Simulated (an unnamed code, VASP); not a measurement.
# KI2 in VASP and in the unnamed code

```
K I
1.0
     6.68988    0.00000    0.00000
     0.00000    6.68988    0.00000
     0.00000    0.00000    6.68988
K I
2 4
Direct
  0.00000 0.00000 0.00000
  0.50000 0.50000 0.50000
  0.25000 0.25000 0.25000
  0.75000 0.75000 0.25000
  0.75000 0.25000 0.75000
  0.25000 0.75000 0.75000
```

Alike in both runs: task relaxation of cell and atoms; functional PBE; k mesh 4 × 4 × 4; occupations gaussian, width 0.1 eV; no spin polarisation.

|  | VASP | unnamed code |
| --- | --- | --- |
| version | VASP 6.6.1 | unnamed code |
| potentials or method | VASP PAW PBE potentials, release 64 (K_sv, I), cutoff 600 eV | scalar-relativistic, plane waves, PAW |
| valence electrons in the cell | 46 | 86 |

```tsv
	VASP	unnamed code	unnamed code less VASP
relaxed volume (Å³/atom)	84.11	81.45	-2.659
relaxed cell length with the largest relative difference (Å)	7.962	7.877	-0.0848
```

VASP's potentials hold 46 valence electrons a cell and the unnamed code's 86, so a difference there can come from the potentials and not from the codes.

Spin-orbit coupling is off throughout. Noted on VASP's run: the volume moved by over 15 %.

Run times:

- unnamed code: 120 s of wall time on 1 thread of an Arm Neoverse V1, started by `dft run input.yaml --threads 1 --pin off --max-ram 2560MiB --backend cpu --events-out ev --progress --plain --runs-dir out`.

Each run was timed once on a host shared with other jobs, which can slow it. The unnamed code's time covers its whole relaxation, of 8 steps. The unnamed code was a development build. These times show the scale of the cost.
